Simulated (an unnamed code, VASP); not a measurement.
# I in VASP and in the unnamed code

```
I
1.0
     6.37838    0.00000    0.00000
     0.00000    6.37838    0.00000
     0.00000    0.00000    6.37838
I
8
Direct
  0.50000 0.50000 0.50000
  0.00000 0.00000 0.00000
  0.25000 0.00000 0.50000
  0.50000 0.25000 0.00000
  0.50000 0.75000 0.00000
  0.75000 0.00000 0.50000
  0.00000 0.50000 0.75000
  0.00000 0.50000 0.25000
```

Alike in both runs: functional PBEsol; k mesh 6 × 6 × 6; occupations gaussian, width 0.1 eV; no spin polarisation.

The unnamed code relaxed the structure, and its values are those at the end. VASP's run is a single point on that final structure, the one shown.

|  | VASP | unnamed code |
| --- | --- | --- |
| version | VASP 6.6.1 | unnamed code |
| potentials or method | VASP PAW PBE potentials, release 64 (I) | scalar-relativistic, plane waves, PAW |
| plane-wave cutoff (eV) | 520 | 420 |
| valence electrons in the cell | 56 | 136 |

```csv
,VASP,unnamed code,unnamed code less VASP
gap on the k mesh at the Fermi level (eV),none,none,-
pressure (GPa),0.0,0.0,+0.01
```

VASP's potentials were made for PBE, not for PBEsol. A gap of «none» marks a metal or a gap that the smearing closes. The functional is the same, so the differences come from potentials, cutoffs and numerics. VASP's potentials hold 56 valence electrons a cell and the unnamed code's 136, so a difference there can come from the potentials and not from the codes.

Neither program's run includes spin-orbit coupling.
